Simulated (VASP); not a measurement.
# MoS in VASP: single point with r2SCAN

Aim: the single point of MoS with r2SCAN.

Program: VASP 6.6.1. These are calculated values, not measurements. Logs are shortened: lines on timing, memory, paths and dates and some standing lists are left out, and cuts for length are marked.

## (1) The cell of the first run

The typed cell holds 4 atoms: a = 3.469 Å, b = 3.469 Å, c = 5.818 Å, α = 90.00°, β = 90.00°, γ = 60.00°.

## (2) Single point, r2SCAN

POSCAR reads:

```
MoS
1.0
    1.7346324100      3.0044709800      0.0000000000
   -1.7346324100      3.0044709800      0.0000000000
    0.0000000000      0.0000000000      5.8176899000
S Mo
2 2
Direct
    0.0000000000      0.0000000000      0.0000000000
    0.0000000000      0.0000000000      0.5000000000
    0.3333000000      0.3334000000      0.2500000000
    0.6666000000      0.6667000000      0.7500000000
```

INCAR.step1 reads:

```
PREC = Accurate ; ENCUT = 550
ISMEAR = -1 ; SIGMA = 0.1
LREAL = F ; LASPH = T
NELM = 120 ; NBANDS = 28
GGA = PE ; ALGO = Normal
EDIFF = 1E-5 ; LWAVE = T
LCHARG = F ; GGA_COMPAT = F
```

INCAR.step2 reads:

```
PREC = Accurate ; ENCUT = 550
EDIFF = 1E-6 ; ISMEAR = -1
SIGMA = 0.1 ; LREAL = F
LASPH = T ; NELM = 120
ALGO = Normal ; ISIF = 2
LWAVE = F ; LCHARG = F
METAGGA = R2SCAN ; LMIXTAU = T
NBANDS = 28 ; ISTART = 1
GGA_COMPAT = F
```

KPOINTS reads:

```
regular mesh
0
Gamma
  6 6 3
```

Potentials or basis: VASP PAW PBE potentials, release 64 (S, Mo_sv).

The run is started by

```
> cat potpaw_PBE.64/S/POTCAR potpaw_PBE.64/Mo_sv/POTCAR > POTCAR
> cp INCAR.step1 INCAR
> mpirun -np 1 vasp_std > vasp.out
> cp INCAR.step2 INCAR
> mpirun -np 1 vasp_std > vasp.out
```

OUTCAR:

```text
PREC = Accurate
   ENCUT = 550
   EDIFF = 1E-6
   ISMEAR = -1
   LREAL = F
   LASPH = T
   NELM = 120
   ISIF = 2
   METAGGA = R2SCAN
   ISTART = 1

 ion  position               nearest neighbor table
   1  0.000  0.000  0.000-   4 2.48   3 2.48   4 2.48   3 2.48   4 2.48   3 2.48
   2  0.000  0.000  0.500-   4 2.48   3 2.48   4 2.48   3 2.48   4 2.48   3 2.48
   3  0.333  0.333  0.250-   1 2.48   2 2.48   1 2.48   2 2.48   1 2.48   2 2.48
   4  0.667  0.667  0.750-   1 2.48   2 2.48   1 2.48   2 2.48   1 2.48   2 2.48

  LATTYP: Found a hexagonal cell.
 ALAT       =     3.4692643986
 C/A-ratio  =     1.6769231836

  Lattice vectors:

 A1 = (   1.7346324100,  -3.0044709800,   0.0000000000)
 A2 = (   1.7346324100,   3.0044709800,   0.0000000000)
 A3 = (   0.0000000000,   0.0000000000,   5.8176899000)

Analysis of symmetry for initial positions (statically):
=====================================================================
 Subroutine PRICEL returns:
 Original cell was already a primitive cell.

 Routine SETGRP: Setting up the symmetry group for a
 hexagonal supercell.

 Subroutine GETGRP returns: Found  4 space group operations
 (whereof  2 operations were pure point group operations)
 out of a pool of 24 trial point group operations.

The static configuration has the point symmetry C_2 .
 The point group associated with its full space group is C_2v.

Analysis of symmetry for dynamics (positions and initial velocities):
=====================================================================
 Subroutine PRICEL returns:
 Original cell was already a primitive cell.

 Routine SETGRP: Setting up the symmetry group for a
 hexagonal supercell.

 Subroutine GETGRP returns: Found  4 space group operations
 (whereof  2 operations were pure point group operations)
 out of a pool of 24 trial point group operations.

The dynamic configuration has the point symmetry C_2 .
 The point group associated with its full space group is C_2v.

 Subroutine INISYM returns: Found  4 space group operations
 (whereof  2 operations are pure point group operations),
 and found     1 'primitive' translations

----------------------------------------------------------------------------------------

                                     Primitive cell

  volume of cell :      60.6396
[... 89 lines left out ...]
   LSORBIT =      F    spin-orbit coupling
   LASPH  =      T    aspherical Exc in radial PAW
   ENCUT  =  550.0 eV  40.42 Ry    6.36 a.u.   6.63  6.63 11.12*2*pi/ulx,y,z
   NELM   =    120;   NELMIN=  2; NELMDL=  0     # of ELM steps
   EDIFF  = 0.1E-05   stopping-criterion for ELM
   LREAL  =      F    real-space projection
   EDIFFG = 0.1E-04   stopping-criterion for IOM
   NSW    =      0    number of steps for IOM
   IBRION =     -1    ionic relax: 0-MD 1-quasi-New 2-CG
   NFREE  =      0    steps in history (QN), initial steepest desc. (CG)
   ISIF   =      2    stress and relaxation
   ISYM   =      2    0-nonsym 1-usesym 2-fastsym
   POTIM  = 0.5000    time-step for ionic-motion
   TEBEG  =    0.0;   TEEND  =   0.0 temperature during run
   PSTRESS=    0.0 pullay stress
   NELECT =      40.0000    total number of electrons
   NUPDOWN=      -1.0000    fix difference up-down
   EMIN   =  10.00;   EMAX   =-10.00  energy-range for DOS
   EFERMI =   0.00;   METHOD = LEGACY
   ISMEAR =    -1;   SIGMA  =   0.10  broadening in eV -4-tet -1-fermi 0-gaus
   EFERMI_NEDOS =   21; number of points for ismear=-14 and -15
   IALGO  =     38    algorithm
   IMIX   =      4    mixing-type and parameters
     AMIX     =   0.40;   BMIX     =  1.00
     AMIX_MAG =   1.60;   BMIX_MAG =  1.00
  volume/ion in A,a.u.               =      15.16       102.30
  Fermi-wavevector in a.u.,A,eV,Ry     =   1.425092  2.693033 27.631887  2.030886
  Thomas-Fermi vector in A             =   2.545513
   LORBIT       =      0    0 simple, 1 ext, 2 COOP (PROOUT), +10 PAW based schemes
   METAGGA = R2SCAN    functional components
   LHFCALC =     F    Hartree Fock is set to
   AEXX    =    0.0000 exact exchange contribution
   IVDW    =     0    specifies the selected vdW correction
   LEPSILON=     F    determine dielectric tensor
   LRPA    =     F    only Hartree local field effects (RPA)
 non-spin polarized calculation
  energy-cutoff  :      550.00
  volume of cell :       60.64
 maximum number of plane-waves:      1798
 NGX is ok and might be reduce to    28

 number of electron      39.9999995 magnetization

 Free energy of the ion-electron system (eV)
  ---------------------------------------------------
  ext. energy  EPLUGINS =         0.00000000
  ---------------------------------------------------
  free energy    TOTEN  =       -67.73669400 eV

  energy without entropy =      -67.58183304  energy(sigma->0) =      -67.65926352

 E-fermi :  11.7219     XC(G=0): -13.1106

 val. band max:       11.7179075454   @ k =   0.0000   0.0000   0.3333
 cond. band min:      11.7416812766   @ k =   0.3333   0.3333   0.3333
 fundamental gap:      0.0237737312
 Fermi energy:        11.7218753967

 k-point     1 :       0.0000    0.0000    0.0000
  band No.  band energies     occupation
      1     -51.6602      2.00000
      2     -51.6437      2.00000
      3     -25.2630      2.00000
      4     -25.0446      2.00000
      5     -25.0342      2.00000
      6     -25.0341      2.00000
[... 733 lines left out ...]
     27      17.1968      0.00000
     28      18.7886      0.00000

 [... further k-points ...]

------------------------ aborting loop because EDIFF is reached ----------------------------------------

  FORCE on cell =-STRESS in cart. coord.  units (eV):
  Direction    XX          YY          ZZ          XY          YZ          ZX
  --------------------------------------------------------------------------------------
  -------------------------------------------------------------------------------------
  Total       -2.4881500     -2.4911750      3.9169539      0.0000000      0.0000000      0.0000000
  in kB      -65.7402135    -65.8201365    103.4911012      0.0000000      0.0000000      0.0000000
  external PRESSURE =      -9.3564163 kB  Pullay stress =       0.0000000 kB

 VOLUME and BASIS-vectors are now :
 -----------------------------------------------------------------------------
  energy-cutoff  :      550.00
  volume of cell :       60.64
      direct lattice vectors                 reciprocal lattice vectors
     1.734632410  3.004470980  0.000000000     0.288245508  0.166418649  0.000000000
    -1.734632410  3.004470980  0.000000000    -0.288245508  0.166418649  0.000000000
     0.000000000  0.000000000  5.817689900     0.000000000  0.000000000  0.171889533

 POSITION                                       TOTAL-FORCE (eV/Angst)
 -----------------------------------------------------------------------------------
      0.00000      0.00000      0.00000        -0.001106     -0.000000      0.000000
      0.00000      0.00000      2.90884        -0.001106     -0.000000      0.000000
     -0.00017      2.00308      1.45442         0.001106     -0.000701      0.000000
     -0.00017      4.00586      4.36327         0.001106      0.000701      0.000000
 -----------------------------------------------------------------------------------
    total drift:                               -0.000002      0.000000     -0.000000

  FREE ENERGIE OF THE ION-ELECTRON SYSTEM (eV)
  ---------------------------------------------------
  free  energy   TOTEN  =       -67.7366939968 eV

  energy  without entropy=      -67.5818330411  energy(sigma->0) =      -67.65926352
```

Wall time 2.6 min (1 thread of Intel Xeon 8481C, shared host); peak memory 0.21 GiB.

Results:

- Free energy: -67.7367 eV
- Pressure: -0.9 GPa
- Band gap on the k mesh: zero (bands 20 and 21 overlap by 2.52 eV)

Levels at points of the mesh, in eV from the Fermi level:
```tsv
k point	band 16	band 17	band 18	band 19	band 20	band 21	band 22	band 23	band 24	band 25
(0.00, 0.00, 0.00)	-2.90	-2.36	-2.36	-2.09	-2.09	-2.05	0.08	2.38	2.93	2.93
(0.50, 0.00, 0.00)	-4.01	-3.31	-0.52	-0.06	0.16	0.44	0.74	0.77	0.89	2.55
(0.50, 0.50, 0.00)	-4.01	-3.31	-0.52	-0.06	0.16	0.44	0.74	0.77	0.89	2.55
```

Caveat: the k points lie up to 0.36 Å⁻¹ apart, too coarse for converged energies and pressures of a metal; the PAW data sets were made with another functional, which shifts forces and pressure a little.

The gap in the log of VASP goes by the Fermi energy; the results here count the filled bands.